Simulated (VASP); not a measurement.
# RuCNO (Cmmm) in VASP: single point with PBE

Aim: the single point of RuCNO with PBE.

Program: VASP 6.6.1. These are calculated values, not measurements. Logs are shortened: lines on timing, memory, paths and dates and some standing lists are left out, and cuts for length are marked.

## Step 1: The cell of the first run

The structure is orthorhombic, space group Cmmm (No. 65). Conventional cell: a = 5.069 Å, b = 5.329 Å, c = 3.785 Å, α = 90.00°, β = 90.00°, γ = 90.00°. Ru (site symmetry mmm) has 2 N at 1.89 Å and 4 C at 2.53 to 2.66 Å within 2.7 Å. Within 2.7 Å of C (site symmetry mmm) lie 2 O at 1.89 Å and 4 Ru at 2.53 to 2.66 Å. Within 2.7 Å of N (site symmetry mmm) lie 2 Ru at 1.89 Å and 4 O at 2.53 to 2.66 Å. O (site symmetry mmm) has 2 C at 1.89 Å and 4 N at 2.53 to 2.66 Å within 2.7 Å.

## Step 2: Single point, PBE, collinear spin, ferromagnetic start (Ag replaced by Ru, lengths x 1.002, strained)

The input, INCAR:

```
PREC     = Accurate       # precision mode
ENCUT    = 700            # plane-wave cutoff, eV
EDIFF    = 1E-6           # SCF threshold, eV
ISMEAR   = 0              # smearing method
SIGMA    = 0.1            # smearing width, eV
LREAL    = F              # projectors in reciprocal space
LASPH    = T              # aspherical terms in the spheres
NELM     = 200            # most SCF steps
ALGO     = Normal         # electronic algorithm
ISIF     = 2              # what is computed and relaxed
LWAVE    = F              # write WAVECAR
LCHARG   = F              # write CHGCAR
ISPIN    = 2              # spin polarisation
MAGMOM   = 1 0 0 0        # initial moments
LORBIT   = 11             # projections on sites
LMAXMIX  = 4              # l up to which the mixer works
GGA      = PE             # functional
NBANDS   = 28             # bands
GGA_COMPAT= F
```

The input, KPOINTS:

```
regular mesh
0
Gamma
  6 6 6
```

The input, POSCAR:

```
RuCNO
1.0
    2.5345426206     -2.6647022088      0.0000000000
    2.5345426206      2.6647022088      0.0000000000
    0.0000000000      0.0000000000      3.7854428632
Ru C N O
1 1 1 1
Direct
    0.0000000000      0.0000000000      0.0000000000
    0.5000000000      0.5000000000      0.0000000000
    0.0000000000      0.0000000000      0.5000000000
    0.5000000000      0.5000000000      0.5000000000
```

Potentials or basis: VASP PAW PBE potentials, release 64 (Ru_sv, C, N, O).

Run with:

```bash
> cat potpaw_PBE.64/Ru_sv/POTCAR potpaw_PBE.64/C/POTCAR potpaw_PBE.64/N/POTCAR potpaw_PBE.64/O/POTCAR > POTCAR
> mpirun -np 1 vasp_std > vasp.out
```

OUTCAR:

```text
PREC = Accurate
   ENCUT = 700
   EDIFF = 1E-6
   ISMEAR = 0
   LREAL = F
   LASPH = T
   NELM = 200
   ISIF = 2
   ISPIN = 2
   LORBIT = 11
   GGA = PE

 ion  position               nearest neighbor table
   1  0.000  0.000  0.000-   3 1.89   3 1.89
   2  0.500  0.500  0.000-   4 1.89   4 1.89
   3  0.000  0.000  0.500-   1 1.89   1 1.89
   4  0.500  0.500  0.500-   2 1.89   2 1.89

  LATTYP: Found a base centered orthorhombic cell.
 ALAT       =     5.0690852412
 B/A-ratio  =     1.0513542708
 C/A-ratio  =     0.7467704099

  Lattice vectors:

 A1 = (   2.5345426206,  -2.6647022088,   0.0000000000)
 A2 = (   2.5345426206,   2.6647022088,   0.0000000000)
 A3 = (   0.0000000000,   0.0000000000,   3.7854428632)

Analysis of symmetry for initial positions (statically):
=====================================================================
 Subroutine PRICEL returns:
 Original cell was already a primitive cell.

 Routine SETGRP: Setting up the symmetry group for a
 base centered orthorhombic supercell.

 Subroutine GETGRP returns: Found  8 space group operations
 (whereof  8 operations were pure point group operations)
 out of a pool of  8 trial point group operations.

The static configuration has the point symmetry D_2h.

Analysis of symmetry for dynamics (positions and initial velocities):
=====================================================================
 Subroutine PRICEL returns:
 Original cell was already a primitive cell.

 Routine SETGRP: Setting up the symmetry group for a
 base centered orthorhombic supercell.

 Subroutine GETGRP returns: Found  8 space group operations
 (whereof  8 operations were pure point group operations)
 out of a pool of  8 trial point group operations.

The dynamic configuration has the point symmetry D_2h.

Analysis of structural, dynamic, and magnetic symmetry:
=====================================================================
 Subroutine PRICEL returns:
 Original cell was already a primitive cell.

 Routine SETGRP: Setting up the symmetry group for a
 base centered orthorhombic supercell.

 Subroutine GETGRP returns: Found  8 space group operations
 (whereof  8 operations were pure point group operations)
 out of a pool of  8 trial point group operations.

The overall configuration has the point symmetry D_2h.

 Subroutine INISYM returns: Found  8 space group operations
 (whereof  8 operations are pure point group operations),
 and found     1 'primitive' translations

----------------------------------------------------------------------------------------

                                     Primitive cell

  volume of cell :      51.1323

  direct lattice vectors                    reciprocal lattice vectors
     2.534542621 -2.664702209  0.000000000     0.197274252 -0.187638228  0.000000000
     2.534542621  2.664702209  0.000000000     0.197274252  0.187638228  0.000000000
     0.000000000  0.000000000  3.785442863     0.000000000  0.000000000  0.264169883

  length of vectors
     3.677573134  3.677573134  3.785442863     0.272259500  0.272259500  0.264169883

  position of ions in fractional coordinates (direct lattice)
     0.000000000  0.000000000  0.000000000
     0.500000000  0.500000000  0.000000000
     0.000000000  0.000000000  0.500000000
     0.500000000  0.500000000  0.500000000

  ion indices of the primitive-cell ions
   primitive index   ion index
                 1           1
                 2           2
                 3           3
                 4           4

----------------------------------------------------------------------------------------

 KPOINTS: regular mesh

Automatic generation of k-mesh.
 Grid dimensions read from file:
 generate k-points for:    6    6    6

 Generating k-lattice:

  Cartesian coordinates                     Fractional coordinates (reciprocal lattice)
     0.032879042 -0.031273038  0.000000000     0.166666667  0.000000000  0.000000000
     0.032879042  0.031273038  0.000000000     0.000000000  0.166666667  0.000000000
     0.000000000  0.000000000  0.044028314     0.000000000  0.000000000  0.166666667

  Length of vectors
     0.045376583  0.045376583  0.044028314

  Shift w.r.t. Gamma in fractional coordinates (k-lattice)
     0.000000000  0.000000000  0.000000000

 Subroutine IBZKPT returns following result:
 ===========================================

 Found     52 irreducible k-points:

 Following reciprocal coordinates:
            Coordinates               Weight
  0.000000  0.000000  0.000000      1.000000
  0.166667  0.000000  0.000000      4.000000
  0.333333  0.000000  0.000000      4.000000
  0.500000  0.000000  0.000000      2.000000
  0.166667  0.166667  0.000000      2.000000
  0.333333  0.166667  0.000000      4.000000
[... 16 lines left out ...]
  0.333333  0.333333  0.166667      4.000000
  0.500000  0.333333  0.166667      8.000000
 [... further k-points ...]
   k-points           NKPTS =     52   k-points in BZ     NKDIM =     52   number of bands    NBANDS=     28
   number of dos      NEDOS =    301   number of ions     NIONS =      4
   total plane-waves  NPLWV =  36864
   dimension x,y,z NGX =    32 NGY =   32 NGZ =   36
   dimension x,y,z NGXF=    64 NGYF=   64 NGZF=   72
   ions per type =               1   1   1   1
   NGX,Y,Z   is equivalent  to a cutoff of  14.47, 14.47, 15.81 a.u.
   NGXF,Y,Z  is equivalent  to a cutoff of  28.93, 28.93, 31.62 a.u.
 SYSTEM =  unknown system
   PREC   = accura    normal or accurate (medium, high low for compatibility)
   ISTART =      0    job   : 0-new  1-cont  2-samecut
   ICHARG =      2    charge: 1-file 2-atom 10-const
   ISPIN  =      2    spin polarized calculation?
   LNONCOLLINEAR =      F non collinear calculations
   LSORBIT =      F    spin-orbit coupling
   LASPH  =      T    aspherical Exc in radial PAW
   ENCUT  =  700.0 eV  51.45 Ry    7.17 a.u.   7.93  7.93  8.17*2*pi/ulx,y,z
   NELM   =    200;   NELMIN=  2; NELMDL= -5     # of ELM steps
   EDIFF  = 0.1E-05   stopping-criterion for ELM
   LREAL  =      F    real-space projection
   EDIFFG = 0.1E-04   stopping-criterion for IOM
   NSW    =      0    number of steps for IOM
   IBRION =     -1    ionic relax: 0-MD 1-quasi-New 2-CG
   NFREE  =      0    steps in history (QN), initial steepest desc. (CG)
   ISIF   =      2    stress and relaxation
   ISYM   =      2    0-nonsym 1-usesym 2-fastsym
   POTIM  = 0.5000    time-step for ionic-motion
   TEBEG  =    0.0;   TEEND  =   0.0 temperature during run
   PSTRESS=    0.0 pullay stress
   NELECT =      31.0000    total number of electrons
   NUPDOWN=      -1.0000    fix difference up-down
   EMIN   =  10.00;   EMAX   =-10.00  energy-range for DOS
   EFERMI =   0.00;   METHOD = LEGACY
   ISMEAR =     0;   SIGMA  =   0.10  broadening in eV -4-tet -1-fermi 0-gaus
   EFERMI_NEDOS =   21; number of points for ismear=-14 and -15
   IALGO  =     38    algorithm
   IMIX   =      4    mixing-type and parameters
     AMIX     =   0.40;   BMIX     =  1.00
     AMIX_MAG =   1.60;   BMIX_MAG =  1.00
  volume/ion in A,a.u.               =      12.78        86.26
  Fermi-wavevector in a.u.,A,eV,Ry     =   1.385576  2.618359 26.120755  1.919821
  Thomas-Fermi vector in A             =   2.509973
   LORBIT       =     11    0 simple, 1 ext, 2 COOP (PROOUT), +10 PAW based schemes
   GGA     = PE    functional components
   LHFCALC =     F    Hartree Fock is set to
   AEXX    =    0.0000 exact exchange contribution
   IVDW    =     0    specifies the selected vdW correction
   LEPSILON=     F    determine dielectric tensor
   LRPA    =     F    only Hartree local field effects (RPA)
 spin polarized calculation
 Gauss-broadening in eV      SIGMA  =   0.10
  energy-cutoff  :      700.00
  volume of cell :       51.13
 maximum number of plane-waves:      2184
   NGX = 15   NGY = 15   NGZ = 17

 number of electron      30.9999996 magnetization      -0.0219273

 number of electron      30.9999996 magnetization       0.0011139

 Free energy of the ion-electron system (eV)
  ---------------------------------------------------
  ext. energy  EPLUGINS =         0.00000000
  ---------------------------------------------------
  free energy    TOTEN  =       -24.56978058 eV

  energy without entropy =      -24.55146262  energy(sigma->0) =      -24.56062160

 E-fermi :   4.2396     XC(G=0): -10.8847

 val. band max:        4.2222588244   @ k =   0.5000   0.3333   0.3333
 cond. band min:       4.2405496316   @ k =   0.5000   0.5000   0.0000
 fundamental gap:      0.0182908072
 Fermi energy:         4.2396440664

 spin component 1

 k-point     1 :       0.0000    0.0000    0.0000
  band No.  band energies     occupation
      1     -68.7314      1.00000
      2     -39.1827      1.00000
      3     -38.4512      1.00000
      4     -38.4400      1.00000
      5     -13.2732      1.00000
      6     -10.0204      1.00000
[... 19 lines left out ...]
     26      20.3975      0.00000
     27      21.6073      0.00000
[... 667 lines left out ...]
      5     -12.8884      1.00000
      6      -9.9149      1.00000
[... 19 lines left out ...]
     26      18.7419      0.00000
     27      21.4893      0.00000

 [... further k-points ...]

 spin component 2

 k-point     1 :       0.0000    0.0000    0.0000
  band No.  band energies     occupation
      1     -68.7311      1.00000
      2     -39.1825      1.00000
      3     -38.4508      1.00000
      4     -38.4396      1.00000
      5     -13.2728      1.00000
      6     -10.0201      1.00000
[... 19 lines left out ...]
     26      20.3981      0.00000
     27      21.6079      0.00000
[... 667 lines left out ...]
      5     -12.8878      1.00000
      6      -9.9146      1.00000
[... 19 lines left out ...]
     26      18.7420      0.00000
     27      21.4892      0.00000

 [... further k-points ...]

 [bands above 27 left out]

------------------------ aborting loop because EDIFF is reached ----------------------------------------

  FORCE on cell =-STRESS in cart. coord.  units (eV):
  Direction    XX          YY          ZZ          XY          YZ          ZX
  --------------------------------------------------------------------------------------
  -------------------------------------------------------------------------------------
  Total       -6.8730934     -5.6573317    -13.6364200      0.0000000      0.0000000      0.0000000
  in kB     -215.3613947   -177.2667396   -427.2833584      0.0000000      0.0000000      0.0000000
  external PRESSURE =    -273.3038309 kB  Pullay stress =       0.0000000 kB

 VOLUME and BASIS-vectors are now :
 -----------------------------------------------------------------------------
  energy-cutoff  :      700.00
  volume of cell :       51.13
      direct lattice vectors                 reciprocal lattice vectors
     2.534542621 -2.664702209  0.000000000     0.197274252 -0.187638228  0.000000000
     2.534542621  2.664702209  0.000000000     0.197274252  0.187638228  0.000000000
     0.000000000  0.000000000  3.785442863     0.000000000  0.000000000  0.264169883

 POSITION                                       TOTAL-FORCE (eV/Angst)
 -----------------------------------------------------------------------------------
      0.00000      0.00000      0.00000        -0.000000     -0.000000      0.000000
      2.53454      0.00000      0.00000        -0.000000      0.000000      0.000000
      0.00000      0.00000      1.89272        -0.000000      0.000000      0.000000
      2.53454      0.00000      1.89272         0.000000      0.000000      0.000000
 -----------------------------------------------------------------------------------
    total drift:                                0.000000     -0.000000     -0.000000

  FREE ENERGIE OF THE ION-ELECTRON SYSTEM (eV)
  ---------------------------------------------------
  free  energy   TOTEN  =       -24.5697805781 eV

  energy  without entropy=      -24.5514626187  energy(sigma->0) =      -24.56062160

 total charge

# of ion       s       p       d       tot
------------------------------------------
    1        2.152   6.073   5.219  13.445
    2        0.955   1.028   0.000   1.983
    3        1.327   2.186   0.000   3.513
    4        1.614   3.114   0.000   4.728
--------------------------------------------------
tot          6.048  12.402   5.219  23.669

 magnetization (x)

# of ion       s       p       d       tot
------------------------------------------
    1        0.000   0.000   0.000   0.001
    2        0.000   0.000   0.000   0.000
    3        0.000   0.000   0.000   0.000
    4        0.000   0.000   0.000   0.000
--------------------------------------------------
tot          0.000   0.000   0.000   0.001
```

Wall time 3.5 min (1 thread of Intel Xeon Platinum 8488C (Sapphire Rapids), shared host); peak memory 0.34 GiB.

What came out:

```yaml
Free_energy: -24.5698 eV
Pressure: -27.3 GPa
Net_moment: 0.00 μB per cell
Valence_electrons_inside_the_program's_atomic_spheres: Ru 13.45; C 1.98; N 3.51; O 4.73
```

Stress tensor (GPa, compression positive):
```
-21.54   0.00   0.00
  0.00 -17.73   0.00
  0.00   0.00 -42.73
```

Caveat: the cell differs from its parent crystal (Ag replaced by Ru, lengths x 1.002, strained); the stress differs along the axes, from -43 to -18 GPa.
